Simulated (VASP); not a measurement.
Write the native input for VASP 6.6.1 that does the following.

```yaml
Task: single point
Functional: PBE
Potentials_or_basis: VASP PAW PBE potentials, release 64 (As, Al)
Cutoff: 520 eV
k_mesh: 12 × 12 × 1
Occupations: gaussian, width 0.05 eV
Spin: no spin polarisation
Dipole_correction: no
Further_INCAR_settings: LREAL = Auto; ALGO = Normal; EDIFF = 1e-07; NBANDS = 61
```

The structure of AlAs (an interface model) lies in POSCAR:

```
AlAs
1.0
    4.0500341462      0.0000000000      0.0000000000
   -2.0250170731      3.5074324568      0.0000000000
    0.0000000000      0.0000000000     37.8645064101
As Al
11 11
Direct
    0.6666666667      0.3333333333      0.0863014435
    0.3333333333      0.6666666667      1.0000000000
    0.0000000000      0.0000000000      0.1738667622
    0.6666666667      0.3333333333      0.3486407295
    0.3333333333      0.6666666667      0.2612135058
    0.0000000000      0.0000000000      0.4355206153
    0.6666666667      0.3333333333      0.9136985565
    0.0000000000      0.0000000000      0.8261332378
    0.6666666667      0.3333333333      0.6513592705
    0.3333333333      0.6666666667      0.7387864942
    0.0000000000      0.0000000000      0.5644793847
    0.3333333333      0.6666666667      0.0641802726
    0.6666666667      0.3333333333      0.1518090495
    0.0000000000      0.0000000000      0.2391863078
    0.3333333333      0.6666666667      0.3265127968
    0.6666666667      0.3333333333      0.4140390830
    0.0000000000      0.0000000000      0.5000000000
    0.3333333333      0.6666666667      0.9358197274
    0.6666666667      0.3333333333      0.8481909505
    0.0000000000      0.0000000000      0.7608136922
    0.3333333333      0.6666666667      0.6734872032
    0.6666666667      0.3333333333      0.5859609170
```

These files were run (other wordings do the same):

INCAR

```
SYSTEM = AlAs
ALGO     = Normal         ! electronic algorithm
EDIFF    = 1E-7           ! SCF threshold, eV
ENCUT    = 520            ! plane-wave cutoff, eV
GGA      = PE             ! functional
ISIF     = 2              ! what is computed and relaxed
ISMEAR   = 0              ! smearing method
LASPH    = .TRUE.         ! aspherical terms in the spheres
LCHARG   = .FALSE.        ! write CHGCAR
LREAL    = Auto         
LWAVE    = .FALSE.        ! write WAVECAR
NBANDS   = 61             ! bands
NELM     = 100            ! most SCF steps
PREC     = Accurate       ! precision mode
SIGMA    = 0.05           ! smearing width, eV
```

KPOINTS

```
k-points
0
G
  12 12 1
  0 0 0
```

Potentials or basis: VASP PAW PBE potentials, release 64 (As, Al).

Launch:

```bash
$ cat potpaw_PBE.64/As/POTCAR potpaw_PBE.64/Al/POTCAR > POTCAR
$ mpirun -np 1 vasp_std > vasp.out
```

Results of the run:

| Property | Result |
| --- | --- |
| Pressure | -0.6 GPa |
| Largest force | 0.020 eV/Å |
| Band gap on the k mesh | zero (band 44 reaches 4.84 eV, above the bottom of band 45 at 3.75 eV) |

Wall time 20 min on 1 thread of AMD EPYC 9R45 96-Core Processor (Zen 5) (shared host), peak memory 0.75 GiB.
